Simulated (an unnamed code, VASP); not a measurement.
Hg2S in VASP and in the unnamed code

```xyz
3
Lattice="5.2629 0.0000 0.0000 0.0000 5.2629 0.0000 0.0000 0.0000 5.4880" Properties=species:S:1:pos:R:3 pbc="T T T"
Hg    2.6314    0.0000    0.0000
Hg    0.0000    2.6314    0.0000
S     0.0000    0.0000    0.0000
```

Alike in both runs: task relaxation of cell and atoms; functional PBE; k mesh 10 × 10 × 8; occupations gaussian, width 0.1 eV; no spin polarisation.

|  | VASP | unnamed code |
| --- | --- | --- |
| version | VASP 6.6.1 | unnamed code |
| potentials or method | VASP PAW PBE potentials, release 64 (Hg, S) | scalar-relativistic, plane waves, PAW |
| plane-wave cutoff (eV) | 600 | 420 |
| valence electrons in the cell | 30 | 46 |

|  | VASP | unnamed code | unnamed code less VASP |
| --- | --- | --- | --- |
| gap on the k mesh at the Fermi level, each at its own relaxed structure (eV) | none | none | - |
| relaxed volume (Å³/atom) | 50.87 | 50.67 | -0.201 |
| relaxed length of the cell vector where the two differ most in proportion (Å) | 5.273 | 5.263 | -0.0103 |

A gap of «none» marks a metal or a gap that the smearing closes. VASP's potentials hold 30 valence electrons a cell and the unnamed code's 46, so a difference there can come from the potentials and not from the codes. The unnamed code's warnings: xc potential rough in thin density.

Neither program's run includes spin-orbit coupling.

How long it took:

- unnamed code: 66 s of wall time on 1 thread of an Arm Neoverse V1, started by `dft run input.yaml --threads 1 --pin off --max-ram 2048MiB --backend cpu --events-out ev --progress --plain --runs-dir out`.

Each time is that of a single run on a shared host, so it is rough. The unnamed code's time covers its whole relaxation, of 2 steps. The unnamed code was a development build. These times show the scale of the cost.
